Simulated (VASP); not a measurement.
Here is a VASP 6.6.1 calculation.

The input INCAR:

```
SYSTEM = SnB16N18
PREC = Accurate ; ENCUT = 520
EDIFF = 1E-6 ; ISMEAR = 0
SIGMA = 0.01 ; LREAL = Auto
LASPH = .TRUE. ; NELM = 120
ALGO = Normal ; ISIF = 2
LWAVE = .FALSE. ; LCHARG = .FALSE.
GGA = PE ; NBANDS = 99
GGA_COMPAT = .FALSE.
```

KPOINTS

```
Automatic mesh
0
Gamma
  1 1 1
  0.25 0.25 0.25
```

File POSCAR:

```
SnB16N18
1.0
    7.4650312800      0.0000000000      0.0000000000
   -3.7325156400      6.4649067300      0.0000000000
    0.0000000000      0.0000000000      6.4954828800
B Sn N
16 1 18
Direct
    0.1073441095      0.2449794985      0.2614213131
    0.1086042261      0.5763934254      0.2434050665
    0.2118534746      0.4333872804      0.8211533724
    0.1078773589      0.9062122081      0.2574251044
    0.2110678422      0.7561937580      0.7426115583
    0.4480078888      0.2459716080      0.2446182265
    0.5865270201      0.1032186936      0.7320280955
    0.4432501334      0.5769690709      0.2448364559
    0.4427310423      0.9095064962      0.2364529435
    0.5360725148      0.7444451281      0.7453639618
    0.7755314597      0.2431776861      0.2442576230
    0.8844495404      0.0672791126      0.8110829513
    0.7765171589      0.5765319737      0.2397532059
    0.8885594583      0.4090297873      0.7913508439
    0.7754899226      0.9096262664      0.2538539956
    0.8562291955      0.7171528883      0.7099172618
    0.2731546287      0.1641718787      0.6537162343
    0.1023050331      0.2032175016      0.8570632021
    0.2226981487      0.1337731567      0.2907814219
    0.1038674786      0.5447508068      0.8180643142
    0.2200202252      0.4659084147      0.2549494769
    0.0822836618      0.8353772988      0.6860495623
    0.2200534503      0.7995242512      0.2391410279
    0.5772251162      0.2781453947      0.6504466218
    0.5526315276      0.1316919784      0.2272279995
    0.4169917128      0.5251533369      0.7555983203
    0.5540701864      0.4661713786      0.2384148496
    0.4387933353      0.8775322953      0.7337893976
    0.5536270958      0.7992554277      0.2424759988
    0.7853524673      0.1856267220      0.8180725287
    0.8858841281      0.1323008691      0.2679371050
    0.7552949235      0.4755842277      0.7090104160
    0.8863562745      0.4654238581      0.2443531218
    0.7643060648      0.8461675671      0.7483790749
    0.8873451982      0.7998490674      0.2460267630
```

Potentials or basis: VASP PAW PBE potentials, release 64 (B, Sn_d, N).

Launch:

```sh
$ cat potpaw_PBE.64/B/POTCAR potpaw_PBE.64/Sn_d/POTCAR potpaw_PBE.64/N/POTCAR > POTCAR
$ mpirun -np 1 vasp_std > vasp.out
```

**Question.** Estimate the largest force.

**Answer.** 0.520 eV/Å.

**Question.** Predict the band gap on the k mesh.

**Answer.** 1.94 eV.

**Question.** What does it give for the pressure?

**Answer.** 7.8 GPa.

Stress tensor (GPa, compression positive):
```
20.27 -4.28 -0.19
-4.28 -2.77 -0.21
-0.19 -0.21  5.98
```

Caveat: spin-orbit coupling is left out, which moves the levels of the heavy elements.

Run time: the PBE single point behind this (35 atoms in its input) took 6.5 min of wall time on one MPI rank of Intel Xeon 8481C. The host was shared, so the time is rough.
